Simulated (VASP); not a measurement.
# Ta2N (P-3m1) in VASP: notebook

Ta2N is run at these levels: LDA; tasks: single point.

All numbers are computed with VASP 6.6.1; they aren't measurements. Logs are shortened: lines on timing, memory, paths and dates and some standing lists are left out, and cuts for length are marked.

## (1) The cell of the first run

The structure is trigonal, space group P-3m1 (No. 164). Conventional cell: a = 3.113 Å, b = 3.113 Å, c = 4.870 Å, α = 90.00°, β = 90.00°, γ = 120.00°. Ta (site symmetry 3m) has 3 N at 2.18 Å and 12 Ta at 2.99 to 3.11 Å within 3.2 Å. Within 2.9 Å of N (site symmetry -3m) lie 6 Ta at 2.18 Å.

## (2) Single point, LDA

INCAR reads:

```
SYSTEM = Ta2N
PREC = Accurate
ENCUT = 520
EDIFF = 1E-6
ISMEAR = 1
SIGMA = 0.1
LREAL = .FALSE.
LASPH = .TRUE.
NELM = 120
ALGO = Normal
ISIF = 2
LWAVE = .FALSE.
LCHARG = .TRUE.
GGA = CA
LELF = .TRUE.
LVHAR = .TRUE.
NBANDS = 20
GGA_COMPAT = .FALSE.
```

KPOINTS reads:

```
Automatic mesh
0
G
  8 8 5
  0 0 0
```

POSCAR reads:

```
Ta2N
1.0
    3.1128615060      0.0000000000      0.0000000000
   -1.5564307530      2.6958171426      0.0000000000
    0.0000000000      0.0000000000      4.8698410000
Ta N
2 1
Direct
    0.3333332539      0.6666665078      0.2543738081
    0.6666667990      0.3333334393      0.7456261919
    0.0000000000      0.0000000000      0.0000000000
```

Potentials or basis: VASP PAW LDA potentials, release 64 (Ta_pv, N).

Command:

```sh
$ cat potpaw_LDA.64/Ta_pv/POTCAR potpaw_LDA.64/N/POTCAR > POTCAR
$ mpirun -np 1 vasp_std > vasp.out
```

OUTCAR:

```text
SYSTEM = Ta2N
   PREC = Accurate
   ENCUT = 520
   EDIFF = 1E-6
   ISMEAR = 1
   LREAL = .FALSE.
   LASPH = .TRUE.
   NELM = 120
   ISIF = 2
   GGA = CA

 ion  position               nearest neighbor table
   1  0.333  0.667  0.254-   3 2.18   3 2.18   3 2.18   2 2.99   2 2.99   2 2.99   2 3.06   2 3.06
                             2 3.06
   2  0.667  0.333  0.746-   3 2.18   3 2.18   3 2.18   1 2.99   1 2.99   1 2.99   1 3.06   1 3.06
                             1 3.06
   3  0.000  0.000  0.000-   1 2.18   2 2.18   2 2.18   1 2.18   1 2.18   2 2.18

  LATTYP: Found a hexagonal cell.
 ALAT       =     3.1128615060
 C/A-ratio  =     1.5644258476

  Lattice vectors:

 A1 = (   3.1128615060,   0.0000000000,   0.0000000000)
 A2 = (  -1.5564307530,   2.6958171426,   0.0000000000)
 A3 = (   0.0000000000,   0.0000000000,   4.8698410000)

Analysis of symmetry for initial positions (statically):
=====================================================================
 Subroutine PRICEL returns:
 Original cell was already a primitive cell.

 Routine SETGRP: Setting up the symmetry group for a
 hexagonal supercell.

 Subroutine GETGRP returns: Found 12 space group operations
 (whereof 12 operations were pure point group operations)
 out of a pool of 24 trial point group operations.

The static configuration has the point symmetry D_3d.

Analysis of symmetry for dynamics (positions and initial velocities):
=====================================================================
 Subroutine PRICEL returns:
 Original cell was already a primitive cell.

 Routine SETGRP: Setting up the symmetry group for a
 hexagonal supercell.

 Subroutine GETGRP returns: Found 12 space group operations
 (whereof 12 operations were pure point group operations)
 out of a pool of 24 trial point group operations.

The dynamic configuration has the point symmetry D_3d.

 Subroutine INISYM returns: Found 12 space group operations
 (whereof 12 operations are pure point group operations),
 and found     1 'primitive' translations

----------------------------------------------------------------------------------------

                                     Primitive cell

  volume of cell :      40.8663

  direct lattice vectors                    reciprocal lattice vectors
     3.112861506  0.000000000  0.000000000     0.321247829  0.185472520  0.000000000
    -1.556430753  2.695817143  0.000000000     0.000000000  0.370945041  0.000000000
     0.000000000  0.000000000  4.869841000     0.000000000  0.000000000  0.205345513

  length of vectors
     3.112861506  3.112861506  4.869841000     0.370945041  0.370945041  0.205345513

  position of ions in fractional coordinates (direct lattice)
     0.333333254  0.666666508  0.254373808
     0.666666799  0.333333439  0.745626192
     0.000000000  0.000000000  0.000000000

  ion indices of the primitive-cell ions
   primitive index   ion index
                 1           1
                 2           2
                 3           3

----------------------------------------------------------------------------------------

 KPOINTS: Automatic mesh

Automatic generation of k-mesh.
 Grid dimensions read from file:
 generate k-points for:    8    8    5

 Generating k-lattice:

  Cartesian coordinates                     Fractional coordinates (reciprocal lattice)
     0.040155979  0.023184065  0.000000000     0.125000000  0.000000000  0.000000000
     0.000000000  0.046368130  0.000000000     0.000000000  0.125000000  0.000000000
     0.000000000  0.000000000  0.041069103     0.000000000  0.000000000  0.200000000

  Length of vectors
     0.046368130  0.046368130  0.041069103

  Shift w.r.t. Gamma in fractional coordinates (k-lattice)
     0.000000000  0.000000000  0.000000000

 Subroutine IBZKPT returns following result:
 ===========================================

 Found     40 irreducible k-points:

 Following reciprocal coordinates:
            Coordinates               Weight
  0.000000  0.000000  0.000000      1.000000
  0.125000  0.000000  0.000000      6.000000
  0.250000  0.000000  0.000000      6.000000
  0.375000  0.000000  0.000000      6.000000
  0.500000  0.000000  0.000000      3.000000
  0.125000  0.125000  0.000000      6.000000
[... 16 lines left out ...]
 -0.125000  0.500000  0.200000     12.000000
  0.250000  0.250000  0.200000     12.000000
 [... further k-points ...]
   k-points           NKPTS =     40   k-points in BZ     NKDIM =     40   number of bands    NBANDS=     20
   number of dos      NEDOS =    301   number of ions     NIONS =      3
   total plane-waves  NPLWV =  20736
   dimension x,y,z NGX =    24 NGY =   24 NGZ =   36
   dimension x,y,z NGXF=    48 NGYF=   48 NGZF=   72
   ions per type =               2   1
   NGX,Y,Z   is equivalent  to a cutoff of  12.82, 12.82, 12.29 a.u.
   NGXF,Y,Z  is equivalent  to a cutoff of  25.63, 25.63, 24.58 a.u.
 SYSTEM =  Ta2N
   PREC   = accura    normal or accurate (medium, high low for compatibility)
   ISTART =      0    job   : 0-new  1-cont  2-samecut
   ICHARG =      2    charge: 1-file 2-atom 10-const
   ISPIN  =      1    spin polarized calculation?
   LNONCOLLINEAR =      F non collinear calculations
   LSORBIT =      F    spin-orbit coupling
   LASPH  =      T    aspherical Exc in radial PAW
   ENCUT  =  520.0 eV  38.22 Ry    6.18 a.u.   5.79  5.79  9.05*2*pi/ulx,y,z
   NELM   =    120;   NELMIN=  2; NELMDL= -5     # of ELM steps
   EDIFF  = 0.1E-05   stopping-criterion for ELM
   LREAL  =      F    real-space projection
   EDIFFG = 0.1E-04   stopping-criterion for IOM
   NSW    =      0    number of steps for IOM
   IBRION =     -1    ionic relax: 0-MD 1-quasi-New 2-CG
   NFREE  =      0    steps in history (QN), initial steepest desc. (CG)
   ISIF   =      2    stress and relaxation
   ISYM   =      2    0-nonsym 1-usesym 2-fastsym
   POTIM  = 0.5000    time-step for ionic-motion
   TEBEG  =    0.0;   TEEND  =   0.0 temperature during run
   PSTRESS=    0.0 pullay stress
   NELECT =      27.0000    total number of electrons
   NUPDOWN=      -1.0000    fix difference up-down
   EMIN   =  10.00;   EMAX   =-10.00  energy-range for DOS
   EFERMI =   0.00;   METHOD = LEGACY
   ISMEAR =     1;   SIGMA  =   0.10  broadening in eV -4-tet -1-fermi 0-gaus
   EFERMI_NEDOS =   21; number of points for ismear=-14 and -15
   IALGO  =     38    algorithm
   IMIX   =      4    mixing-type and parameters
     AMIX     =   0.40;   BMIX     =  1.00
     AMIX_MAG =   1.60;   BMIX_MAG =  1.00
  volume/ion in A,a.u.               =      13.62        91.93
  Fermi-wavevector in a.u.,A,eV,Ry     =   1.425852  2.694469 27.661374  2.033054
  Thomas-Fermi vector in A             =   2.546192
   LORBIT       =      0    0 simple, 1 ext, 2 COOP (PROOUT), +10 PAW based schemes
   GGA     = CA    functional components
   LHFCALC =     F    Hartree Fock is set to
   AEXX    =    0.0000 exact exchange contribution
   IVDW    =     0    specifies the selected vdW correction
   LEPSILON=     F    determine dielectric tensor
   LRPA    =     F    only Hartree local field effects (RPA)
 non-spin polarized calculation
 Methfessel and Paxton  Order N= 1 SIGMA  =   0.10
  energy-cutoff  :      520.00
  volume of cell :       40.87
 maximum number of plane-waves:      1116
 NGX is ok and might be reduce to    24

 number of electron      26.9999999 magnetization

 Free energy of the ion-electron system (eV)
  ---------------------------------------------------
  ext. energy  EPLUGINS =         0.00000000
  ---------------------------------------------------
  free energy    TOTEN  =       -37.57090268 eV

  energy without entropy =      -37.57134246  energy(sigma->0) =      -37.57104927

 E-fermi :   7.2718     XC(G=0): -13.0462

 val. band max:        7.2689279471   @ k =   0.1250   0.0000   0.2000
 cond. band min:       7.2956321461   @ k =   0.5000   0.0000   0.4000
 fundamental gap:      0.0267041990
 Fermi energy:         7.2717649087

 k-point     1 :       0.0000    0.0000    0.0000
  band No.  band energies     occupation
      1     -28.1699      2.00000
      2     -27.4440      2.00000
      3     -27.4440      2.00000
      4     -27.3163      2.00000
      5     -27.3163      2.00000
      6     -27.1958      2.00000
[... 12 lines left out ...]
     19       8.4633     -0.00000
     20      12.4052      0.00000

 k-point     2 :       0.1250    0.0000    0.0000
  band No.  band energies     occupation
      1     -28.1238      2.00000
      2     -27.5353      2.00000
      3     -27.4766      2.00000
      4     -27.4068      2.00000
      5     -27.3240      2.00000
      6     -27.2143      2.00000
[... 12 lines left out ...]
     19       9.5908      0.00000
     20      12.2563      0.00000

 k-point     3 :       0.2500    0.0000    0.0000
  band No.  band energies     occupation
      1     -28.0013      2.00000
      2     -27.7560      2.00000
      3     -27.6102      2.00000
      4     -27.5485      2.00000
      5     -27.3488      2.00000
      6     -27.2725      2.00000
[... 12 lines left out ...]
     19      11.4722      0.00000
     20      11.8902      0.00000

 k-point     4 :       0.3750    0.0000    0.0000
  band No.  band energies     occupation
      1     -27.9887      2.00000
      2     -27.8331      2.00000
      3     -27.7963      2.00000
      4     -27.6149      2.00000
      5     -27.3780      2.00000
      6     -27.3653      2.00000
[... 429 lines left out ...]
 k-point    23 :      -0.1250    0.5000    0.2000
  band No.  band energies     occupation
      1     -28.0799      2.00000
      2     -27.9006      2.00000
      3     -27.7055      2.00000
      4     -27.5922      2.00000
      5     -27.4905      2.00000
      6     -27.3866      2.00000
[... 12 lines left out ...]
     19      11.8774      0.00000
     20      12.7540      0.00000

 k-point    24 :       0.2500    0.2500    0.2000
  band No.  band energies     occupation
      1     -27.9768      2.00000
      2     -27.9283      2.00000
      3     -27.7107      2.00000
      4     -27.6291      2.00000
      5     -27.5376      2.00000
      6     -27.3799      2.00000
[... 12 lines left out ...]
     19      11.9037      0.00000
     20      13.0492      0.00000

 [... further k-points ...]

------------------------ aborting loop because EDIFF is reached ----------------------------------------

  FORCE on cell =-STRESS in cart. coord.  units (eV):
  Direction    XX          YY          ZZ          XY          YZ          ZX
  --------------------------------------------------------------------------------------
  -------------------------------------------------------------------------------------
  Total       -3.2326781     -3.2326781     -3.6270754      0.0000000      0.0000000      0.0000000
  in kB     -126.7383466   -126.7383466   -142.2008372      0.0000000      0.0000000      0.0000000
  external PRESSURE =    -131.8925101 kB  Pullay stress =       0.0000000 kB

 VOLUME and BASIS-vectors are now :
 -----------------------------------------------------------------------------
  energy-cutoff  :      520.00
  volume of cell :       40.87
      direct lattice vectors                 reciprocal lattice vectors
     3.112861506  0.000000000  0.000000000     0.321247829  0.185472520  0.000000000
    -1.556430753  2.695817143  0.000000000     0.000000000  0.370945041  0.000000000
     0.000000000  0.000000000  4.869841000     0.000000000  0.000000000  0.205345513

 POSITION                                       TOTAL-FORCE (eV/Angst)
 -----------------------------------------------------------------------------------
      0.00000      1.79721      1.23876         0.000000     -0.000000     -0.500619
      1.55643      0.89861      3.63108        -0.000000      0.000000      0.500619
      0.00000      0.00000      0.00000         0.000000     -0.000000      0.000000
 -----------------------------------------------------------------------------------
    total drift:                               -0.000059      0.000034      0.000000

  FREE ENERGIE OF THE ION-ELECTRON SYSTEM (eV)
  ---------------------------------------------------
  free  energy   TOTEN  =       -37.5709026787 eV

  energy  without entropy=      -37.5713424613  energy(sigma->0) =      -37.57104927
```

Run time: 26 s. Hardware: 1 thread of AMD EPYC 7R13 (Zen 3), shared host; peak memory 0.13 GiB.

Results:

```
Free energy            : -37.5709 eV
Pressure               : -13.2 GPa
Largest force          : 0.501 eV/Å
Band gap on the k mesh : zero (an odd number of electrons rules out a gap without spin polarisation)
```

Forces in eV/Å, atoms in the order of the input:
```
Ta   0.000  0.000 -0.501
Ta   0.000  0.000  0.501
N    0.000  0.000  0.000
```

Stress tensor (GPa, compression positive):
```
-12.67   0.00   0.00
  0.00 -12.67   0.00
  0.00   0.00 -14.22
```

Caveat: the cell stands under tension; spin-orbit coupling is left out, which moves the levels of the heavy elements.

## (3) Single point, LDA

INCAR is that of step 2.

KPOINTS reads:

```
regular mesh
0
G
  8 8 5
  0 0 0
```

POSCAR reads:

```
Ta2N
1.0
    3.1128615060      0.0000000000      0.0000000000
   -1.5564307530      2.6958171426      0.0000000000
    0.0000000000      0.0000000000      4.8698410000
Ta N
2 1
Direct
    0.3333332539      0.6666665078      0.2531183256
    0.6666667990      0.3333334393      0.7468816744
    0.0000000000      0.0000000000      0.0000000000
```

Potentials or basis: VASP PAW LDA potentials, release 64 (Ta_pv, N).

Command:

```sh
$ cat potpaw_LDA.64/Ta_pv/POTCAR potpaw_LDA.64/N/POTCAR > POTCAR
$ mpirun -np 1 vasp_std > vasp.out
```

It took 26 s on 1 thread of AMD EPYC 7R13 (Zen 3), shared host; peak memory 0.13 GiB.

The run converged. Its results:

| Item | Value |
| --- | --- |
| Free energy | -37.5763 eV |
| Pressure | -12.9 GPa |
| Largest force | 0.376 eV/Å |
| Band gap on the k mesh | zero (an odd number of electrons rules out a gap without spin polarisation) |

Forces in eV/Å, atoms in the order of the input:
```
Ta   0.000  0.000 -0.376
Ta   0.000  0.000  0.376
N    0.000  0.000  0.000
```

Stress tensor (GPa, compression positive):
```
-12.25   0.00   0.00
  0.00 -12.25   0.00
  0.00   0.00 -14.23
```

Levels at points of the mesh, in eV from the Fermi level:
```tsv
k point	band 11	band 12	band 13	band 14	band 15	band 16
(0.00, 0.00, 0.00)	-4.73	-0.64	-0.24	-0.24	0.27	0.27
(0.50, 0.00, 0.00)	-4.47	-2.48	-1.26	1.82	1.92	3.68
```

Caveat: the cell stands under tension; spin-orbit coupling is left out, which moves the levels of the heavy elements.

## (4) Single point, LDA

INCAR reads:

```
SYSTEM = Ta2N
PREC     = Accurate       ! precision mode
ENCUT    = 520            ! plane-wave cutoff, eV
EDIFF    = 1E-6           ! SCF threshold, eV
ISMEAR   = 1              ! smearing method
SIGMA    = 0.1            ! smearing width, eV
LREAL    = .FALSE.        ! projectors in reciprocal space
LASPH    = .TRUE.         ! aspherical terms in the spheres
NELM     = 120            ! most SCF steps
ALGO     = Normal         ! electronic algorithm
ISIF     = 2              ! what is computed and relaxed
LWAVE    = .FALSE.        ! write WAVECAR
LCHARG   = .FALSE.        ! write CHGCAR
GGA      = CA             ! functional
NBANDS   = 20             ! bands
GGA_COMPAT= .FALSE.
```

KPOINTS is that of step 3.

POSCAR reads:

```
Ta2N
1.0
    3.1128615060      0.0000000000      0.0000000000
   -1.5564307530      2.6958171426      0.0000000000
    0.0000000000      0.0000000000      4.8698410000
Ta N
2 1
Direct
    0.3333332539      0.6666665078      0.2514687851
    0.6666667990      0.3333334393      0.7485312149
    0.0000000000      0.0000000000      0.0000000000
```

Command:

```sh
$ cat potpaw_LDA.64/Ta_pv/POTCAR potpaw_LDA.64/N/POTCAR > POTCAR
$ mpirun -np 1 vasp_std > vasp.out
```

Run time: 25 s. Hardware: 1 thread of AMD EPYC 7R13 (Zen 3), shared host; peak memory 0.13 GiB.

The run converged. Its results:

```
Free energy            : -37.5809 eV
Pressure               : -12.5 GPa
Largest force          : 0.198 eV/Å
Band gap on the k mesh : zero (an odd number of electrons rules out a gap without spin polarisation)
```

Forces in eV/Å, atoms in the order of the input:
```
Ta   0.000  0.000 -0.198
Ta   0.000  0.000  0.198
N    0.000  0.000  0.000
```

Stress tensor (GPa, compression positive):
```
-11.71   0.00   0.00
  0.00 -11.71   0.00
  0.00   0.00 -14.06
```

Levels at points of the mesh, in eV from the Fermi level:
```csv
k point,band 9,band 10,band 11,band 12,band 13,band 14,band 15,band 16,band 17,band 18
"(0.00, 0.00, 0.00)",-6.13,-6.13,-4.73,-0.65,-0.27,-0.27,0.26,0.26,0.43,1.26
"(0.50, 0.00, 0.00)",-6.47,-6.39,-4.48,-2.48,-1.29,1.84,1.91,3.62,3.91,4.28
```

Caveat: the cell stands under tension; spin-orbit coupling is left out, which moves the levels of the heavy elements.

## (5) Summary

```csv
cell,gap on the mesh (eV),pressure (GPa),largest force (eV/Å)
"as given, atomic positions A",none,-13.2,0.50
"as given, atomic positions B",none,-12.9,0.38
"as given, atomic positions C",none,-12.5,0.20
```

Alike in all rows: task single point; level LDA; potentials or basis VASP PAW LDA potentials, release 64 (Ta_pv, N); no spin polarisation; k mesh 8 × 8 × 5; cutoff (eV) 520; smearing methfessel-paxton 0.1 eV.

Caveats: the cell stands under tension; spin-orbit coupling is left out, which moves the levels of the heavy elements.

Absolute energies hang on the potentials; compare differences alone.

The gap in the log of VASP goes by the Fermi energy; the results here count the filled bands.